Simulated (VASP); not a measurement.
# GaGe (F-43m) in VASP: a series of runs, part 2 of 2

VASP 6.6.1.

## Step 3: Relaxation of cell and atoms, PBEsol, target pressure 5 GPa, at which the enthalpy is minimised

Input file INCAR:

```
SYSTEM = GaGe
ALGO = Normal
EDIFF = 1E-7
EDIFFG = -0.02
ENCUT = 500
GGA = PS
GGA_COMPAT = .False.
IBRION = 2
ISIF = 3
ISMEAR = -1
LASPH = .True.
LCHARG = .False.
LREAL = .False.
LWAVE = .False.
NELM = 120
NELMIN = 4
NSW = 80
PREC = Accurate
PSTRESS = 50.0
SIGMA = 0.05
```

Input file KPOINTS:

```
k-points
0
Gamma
  8 8 8
  0 0 0
```

Input file POSCAR:

```
GaGe
1.0
    0.0000000000      2.8978440000      2.8978440000
    2.8978440000      0.0000000000      2.8978440000
    2.8978440000      2.8978440000      0.0000000000
Ge Ga
1 1
Direct
    0.0000000000      0.0000000000      0.0000000000
    0.2500000000      0.2500000000      0.2500000000
```

Potentials or basis: VASP PAW PBE potentials, release 64 (Ge_d, Ga_d).

Started as:

```sh
$ cat potpaw_PBE.64/Ge_d/POTCAR potpaw_PBE.64/Ga_d/POTCAR > POTCAR
$ mpirun -np 1 vasp_std > vasp.out
```

OUTCAR:

```text
SYSTEM = GaGe
   EDIFF = 1E-7
   EDIFFG = -0.02
   ENCUT = 500
   GGA = PS
   IBRION = 2
   ISIF = 3
   ISMEAR = -1
   LASPH = .True.
   LREAL = .False.
   NELM = 120
   NELMIN = 4
   NSW = 80
   PREC = Accurate
   PSTRESS = 50.0

 ion  position               nearest neighbor table
   1  0.000  0.000  0.000-   2 2.51   2 2.51   2 2.51   2 2.51
   2  0.250  0.250  0.250-   1 2.51   1 2.51   1 2.51   1 2.51

  LATTYP: Found a face centered cubic cell.
 ALAT       =     5.7956880000

  Lattice vectors:

 A1 = (   0.0000000000,   2.8978440000,   2.8978440000)
 A2 = (   2.8978440000,   0.0000000000,   2.8978440000)
 A3 = (   2.8978440000,   2.8978440000,   0.0000000000)

Analysis of symmetry for initial positions (statically):
=====================================================================
 Subroutine PRICEL returns:
 Original cell was already a primitive cell.

 Routine SETGRP: Setting up the symmetry group for a
 face centered cubic supercell.

 Subroutine GETGRP returns: Found 24 space group operations
 (whereof 24 operations were pure point group operations)
 out of a pool of 48 trial point group operations.

The static configuration has the point symmetry T_d .

Analysis of symmetry for dynamics (positions and initial velocities):
=====================================================================
 Subroutine PRICEL returns:
 Original cell was already a primitive cell.

 Routine SETGRP: Setting up the symmetry group for a
 face centered cubic supercell.

 Subroutine GETGRP returns: Found 24 space group operations
 (whereof 24 operations were pure point group operations)
 out of a pool of 48 trial point group operations.

The dynamic configuration has the point symmetry T_d .

 Subroutine INISYM returns: Found 24 space group operations
 (whereof 24 operations are pure point group operations),
 and found     1 'primitive' translations

----------------------------------------------------------------------------------------

                                     Primitive cell

  volume of cell :      48.6693

  direct lattice vectors                    reciprocal lattice vectors
     0.000000000  2.897844000  2.897844000    -0.172542069  0.172542069  0.172542069
     2.897844000  0.000000000  2.897844000     0.172542069 -0.172542069  0.172542069
     2.897844000  2.897844000  0.000000000     0.172542069  0.172542069 -0.172542069

  length of vectors
     4.098170286  4.098170286  4.098170286     0.298851630  0.298851630  0.298851630

  position of ions in fractional coordinates (direct lattice)
     0.000000000  0.000000000  0.000000000
     0.250000000  0.250000000  0.250000000

  ion indices of the primitive-cell ions
   primitive index   ion index
                 1           1
                 2           2

----------------------------------------------------------------------------------------

 KPOINTS: k-points

Automatic generation of k-mesh.
 Grid dimensions read from file:
 generate k-points for:    8    8    8

 Generating k-lattice:

  Cartesian coordinates                     Fractional coordinates (reciprocal lattice)
    -0.021567759  0.021567759  0.021567759     0.125000000  0.000000000  0.000000000
     0.021567759 -0.021567759  0.021567759     0.000000000  0.125000000  0.000000000
     0.021567759  0.021567759 -0.021567759     0.000000000  0.000000000  0.125000000

  Length of vectors
     0.037356454  0.037356454  0.037356454

  Shift w.r.t. Gamma in fractional coordinates (k-lattice)
     0.000000000  0.000000000  0.000000000

 Subroutine IBZKPT returns following result:
 ===========================================

 Found     29 irreducible k-points:

 Following reciprocal coordinates:
            Coordinates               Weight
  0.000000  0.000000  0.000000      1.000000
  0.125000  0.000000  0.000000      8.000000
  0.250000  0.000000  0.000000      8.000000
  0.375000  0.000000  0.000000      8.000000
  0.500000  0.000000  0.000000      4.000000
  0.125000  0.125000  0.000000      6.000000
[... 16 lines left out ...]
  0.500000  0.250000  0.125000     48.000000
 -0.375000  0.250000  0.125000     24.000000
 [... further k-points ...]
   k-points           NKPTS =     29   k-points in BZ     NKDIM =     29   number of bands    NBANDS=     17
   number of dos      NEDOS =    301   number of ions     NIONS =      2
   total plane-waves  NPLWV =  27000
   dimension x,y,z NGX =    30 NGY =   30 NGZ =   30
   dimension x,y,z NGXF=    60 NGYF=   60 NGZF=   60
   ions per type =               1   1
   NGX,Y,Z   is equivalent  to a cutoff of  12.17, 12.17, 12.17 a.u.
   NGXF,Y,Z  is equivalent  to a cutoff of  24.34, 24.34, 24.34 a.u.
 SYSTEM =  GaGe
   PREC   = accura    normal or accurate (medium, high low for compatibility)
   ISTART =      0    job   : 0-new  1-cont  2-samecut
   ICHARG =      2    charge: 1-file 2-atom 10-const
   ISPIN  =      1    spin polarized calculation?
   LNONCOLLINEAR =      F non collinear calculations
   LSORBIT =      F    spin-orbit coupling
   LASPH  =      T    aspherical Exc in radial PAW
   ENCUT  =  500.0 eV  36.75 Ry    6.06 a.u.   7.47  7.47  7.47*2*pi/ulx,y,z
   NELM   =    120;   NELMIN=  4; NELMDL= -5     # of ELM steps
   EDIFF  = 0.1E-06   stopping-criterion for ELM
   LREAL  =      F    real-space projection
   EDIFFG = -.2E-01   stopping-criterion for IOM
   NSW    =     80    number of steps for IOM
   IBRION =      2    ionic relax: 0-MD 1-quasi-New 2-CG
   NFREE  =      1    steps in history (QN), initial steepest desc. (CG)
   ISIF   =      3    stress and relaxation
   ISYM   =      2    0-nonsym 1-usesym 2-fastsym
   POTIM  = 0.5000    time-step for ionic-motion
   TEBEG  =    0.0;   TEEND  =   0.0 temperature during run
   PSTRESS=   50.0 pullay stress
   NELECT =      27.0000    total number of electrons
   NUPDOWN=      -1.0000    fix difference up-down
   EMIN   =  10.00;   EMAX   =-10.00  energy-range for DOS
   EFERMI =   0.00;   METHOD = LEGACY
   ISMEAR =    -1;   SIGMA  =   0.05  broadening in eV -4-tet -1-fermi 0-gaus
   EFERMI_NEDOS =   21; number of points for ismear=-14 and -15
   IALGO  =     38    algorithm
   IMIX   =      4    mixing-type and parameters
     AMIX     =   0.40;   BMIX     =  1.00
     AMIX_MAG =   1.60;   BMIX_MAG =  1.00
  volume/ion in A,a.u.               =      24.33       164.22
  Fermi-wavevector in a.u.,A,eV,Ry     =   1.345172  2.542006 24.619567  1.809487
  Thomas-Fermi vector in A             =   2.473106
   LORBIT       =      0    0 simple, 1 ext, 2 COOP (PROOUT), +10 PAW based schemes
   GGA     = PS    functional components
   LHFCALC =     F    Hartree Fock is set to
   AEXX    =    0.0000 exact exchange contribution
   IVDW    =     0    specifies the selected vdW correction
   LEPSILON=     F    determine dielectric tensor
   LRPA    =     F    only Hartree local field effects (RPA)
 conjugate gradient relaxation of ions
 non-spin polarized calculation
  energy-cutoff  :      500.00
  volume of cell :       48.67
 maximum number of plane-waves:      1254
 NGX is ok and might be reduce to    30

--------------------------------------- Ionic step        1  -------------------------------------------

 number of electron      26.9999991 magnetization

 Free energy of the ion-electron system (eV)
  ---------------------------------------------------
  ext. energy  EPLUGINS =         0.00000000
  ---------------------------------------------------
  free energy    TOTEN  =        -7.89956946 eV

  energy without entropy =       -7.89105204  energy(sigma->0) =       -7.89531075

 E-fermi :   2.9228     XC(G=0):  -9.7394

 val. band max:        2.6815875101   @ k =   0.2500   0.2500   0.0000
 cond. band min:       2.9619576186   @ k =  -0.1250   0.1250   0.0000
 fundamental gap:      0.2803701084
 Fermi energy:         2.9227870291

 k-point     1 :       0.0000    0.0000    0.0000
  band No.  band energies     occupation
      1     -20.9628      2.00000
      2     -20.9628      2.00000
      3     -20.9628      2.00000
      4     -20.9431      2.00000
      5     -20.9431      2.00000
      6     -11.3788      2.00000
[... 9 lines left out ...]
     16       7.2783      0.00000
     17       7.2783      0.00000
[... 527 lines left out ...]
  FREE ENERGIE OF THE ION-ELECTRON SYSTEM (eV)
  ---------------------------------------------------
  free  energy   TOTEN  =        -7.7898431464 eV

  energy  without entropy=       -7.7802964188  energy(sigma->0) =       -7.78506978

  enthalpy is  TOTEN    =        -6.5063158508 eV   P V=        1.2835272956

--------------------------------------- Ionic step        3  -------------------------------------------

 number of electron      27.0000016 magnetization

 Free energy of the ion-electron system (eV)
  ---------------------------------------------------
  ext. energy  EPLUGINS =         0.00000000
  ---------------------------------------------------
  free energy    TOTEN  =        -7.86771425 eV

  energy without entropy =       -7.85813812  energy(sigma->0) =       -7.86292619

 E-fermi :   3.8944     XC(G=0): -10.3224

 val. band max:        3.7641532127   @ k =   0.1250   0.0000   0.0000
 cond. band min:       3.8968409894   @ k =  -0.1250   0.1250   0.0000
 fundamental gap:      0.1326877768
 Fermi energy:         3.8944112269

 k-point     1 :       0.0000    0.0000    0.0000
  band No.  band energies     occupation
      1     -19.9945      2.00000
      2     -19.9945      2.00000
      3     -19.9945      2.00000
      4     -19.9655      2.00000
      5     -19.9655      2.00000
      6     -10.5098      2.00000
[... 9 lines left out ...]
     16       8.5208      0.00000
     17       8.5208      0.00000
[... 482 lines left out ...]
 POSITION                                       TOTAL-FORCE (eV/Angst)
 -----------------------------------------------------------------------------------
      0.00000      0.00000      0.00000         0.000000      0.000000      0.000000
      1.39011      1.39011      1.39011        -0.000000     -0.000000     -0.000000
 -----------------------------------------------------------------------------------
    total drift:                                0.000001      0.000001      0.000001

  FREE ENERGIE OF THE ION-ELECTRON SYSTEM (eV)
  ---------------------------------------------------
  free  energy   TOTEN  =        -7.8677142533 eV

  energy  without entropy=       -7.8581381197  energy(sigma->0) =       -7.86292619

  enthalpy is  TOTEN    =        -6.5264204380 eV   P V=        1.3412938152

 reached required accuracy - stopping structural energy minimisation
```

Wall time 57 s (1 thread of Intel Xeon 8481C, shared host); peak memory 0.19 GiB.

What came out:

* Free energy: -7.8677 eV
* Relaxed volume: 21.49 Å³/atom
* Relaxed cell: a = 3.932 Å, b = 3.932 Å, c = 3.932 Å, α = 60.00°, β = 60.00°, γ = 60.00°
* Space group after relaxing (to 0.1 Å): F-43m (No. 216)
* Energy change on relaxing (the run minimises the enthalpy): +15.9 meV/atom
* Ionic steps: 3
* Pressure after relaxing: 5.0 GPa
* Band gap on the k mesh: zero (an odd number of electrons rules out a gap without spin polarisation)

Step by step:
| step | energy change (eV) | largest force (eV/Å) | pressure (GPa) | volume (Å³) |
| --- | --- | --- | --- | --- |
| 1 | 0.0000 | 0.0000 | -2.45 | 48.67 |
| 2 | 0.1097 | 0.0000 | 8.69 | 41.13 |
| 3 | 0.0319 | 0.0000 | 5.00 | 42.98 |

Final structure:
```cif
data_structure
_symmetry_space_group_name_H-M 'P 1'
_symmetry_Int_Tables_number 1
_cell_length_a 3.9318
_cell_length_b 3.9318
_cell_length_c 3.9318
_cell_angle_alpha 60.000
_cell_angle_beta 60.000
_cell_angle_gamma 60.000
_cell_volume 42.98
loop_
_atom_site_label
_atom_site_type_symbol
_atom_site_fract_x
_atom_site_fract_y
_atom_site_fract_z
_atom_site_occupancy
Ge1 Ge 0.00000 0.00000 0.00000 1
Ga1 Ga 0.25000 0.25000 0.25000 1
```

Levels at points of the mesh, in eV from the Fermi level:
```csv
k point,band 11,band 12,band 13,band 14,band 15,band 16,band 17
"(0.00, 0.00, 0.00)",-11.28,1.95,1.95,1.95,3.30,4.63,4.63
"(0.50, 0.00, 0.00)",-8.96,-5.83,0.44,0.44,2.64,5.60,5.60
"(0.50, 0.50, 0.00)",-7.72,-6.15,-1.46,-1.46,2.29,2.48,12.24
```

Caveat: the cell is relaxed towards a set pressure, so the run minimises the enthalpy, not the energy; the PAW data sets were made with another functional, which shifts forces and pressure a little; an odd number of electrons without spin polarisation forces a metal; a magnetic or distorted state may lie lower.

The gap in the log of VASP goes by the Fermi energy; the results here count the filled bands.